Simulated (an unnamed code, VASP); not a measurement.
## Cr: VASP beside the unnamed code

The input INCAR:

```
SYSTEM = Cr
PREC = Accurate ; ENCUT = 520
EDIFF = 1E-6 ; ISMEAR = -1
SIGMA = 0.08 ; LREAL = .FALSE.
LASPH = .TRUE. ; NELM = 150
ALGO = Normal ; ISIF = 2
LWAVE = .FALSE. ; LCHARG = .FALSE.
ISPIN = 2 ; MAGMOM = 2 2 2 2 2
LORBIT = 11 ; LMAXMIX = 4
LDIPOL = .TRUE. ; IDIPOL = 3
DIPOL = 0.5 0.5 0.500 ; GGA = PE
NBANDS = 42
```

KPOINTS

```
regular mesh
0
G
  10 10 1
  0 0 0
```

Contents of POSCAR:

```
Cr
1.0
    4.0283716202      0.0000000000      0.0000000000
   -2.0141858101      3.4886721590      0.0000000000
    0.0000000000      0.0000000000     19.2892000000
Cr
5
Direct
    0.8333333330      0.1666666670      0.4147411077
    0.1666666670      0.8333333330      0.4573705537
    0.5000000000      0.5000000000      0.5000000000
    0.8333333330      0.1666666670      0.5426294463
    0.1666666670      0.8333333330      0.5852588923
```

Input for the unnamed code:

```yaml
crystal:
  lattice:
    - [4.0283716202, 0.0, 0.0]
    - [-2.0141858101, 3.488672159, 0.0]
    - [0.0, 0.0, 19.2892]
  atoms:
    - { symbol: Cr, position: [0.833333333, 0.166666667, 0.4147411077], spin: 2.0 }
    - { symbol: Cr, position: [0.166666667, 0.833333333, 0.4573705537], spin: 2.0 }
    - { symbol: Cr, position: [0.5, 0.5, 0.5], spin: 2.0 }
    - { symbol: Cr, position: [0.833333333, 0.166666667, 0.5426294463], spin: 2.0 }
    - { symbol: Cr, position: [0.166666667, 0.833333333, 0.5852588923], spin: 2.0 }
magnetization:
  spin_polarized: true
kpoints:
  mp_grid: { grid: [10, 10, 1] }
scf:
  occupations: { method: fermi_dirac, width: 0.08 }
hamiltonian:
  xc: pbe
  pseudopotentials: { kind: all_electron, lapw: { basis_error: 0.001 } }
output:
  forces: true
  stress: true
  eigenvalues: true
  populations: true
  dos: { projected: true, de: 0.2, e_range: [-14, 8] }
efield:
  axis: 3
  amplitude: 0
  dipole_correction: true
```

Alike in both runs: task single point; functional PBE; k mesh 10 × 10 × 1; occupations fermi-dirac, width 0.08 eV; collinear spin.

|  | VASP | unnamed code |
| --- | --- | --- |
| version | VASP 6.6.1 | unnamed code |
| potentials or method | VASP PAW PBE potentials, release 64 (Cr_pv), cutoff 520 eV | all-electron LAPW, scalar-relativistic |

|  | VASP | unnamed code | unnamed code less VASP |
| --- | --- | --- | --- |
| rms of the force components (eV/Å) | 0.250 | 0.265 | +0.0153 |
| net moment per atom (μB) | 0.69 | 0.68 | -0.006 |
| size of the moment on the site where the two differ most (μB) | 2.06 | 1.98 | -0.078 |

Site moments also hang on the region over which each program counts them. Atom by atom the forces differ by 0.021 eV/Å (rms over components). The unnamed code ran all-electron here, and VASP with PAW potentials. The unnamed code's warnings: seeded moment not kept.

Run times:

|  | VASP | unnamed code |
| --- | --- | --- |
| wall time | not given | 76 s |
| run on | 1 core | 3 threads |
| processor | Intel Xeon Platinum 8488C (Sapphire Rapids) | Intel Xeon 6975P-C (Granite Rapids) |
| launch command | `mpirun -np 1 vasp_std > vasp.out` | `dft run input.yaml --threads 3 --pin off --max-ram 9216MiB --backend cpu --events-out ev --progress --plain --runs-dir out` |

Each run was timed once on a host shared with other jobs, which can slow it. A time includes anything else that the run computed. The unnamed code was a development build.
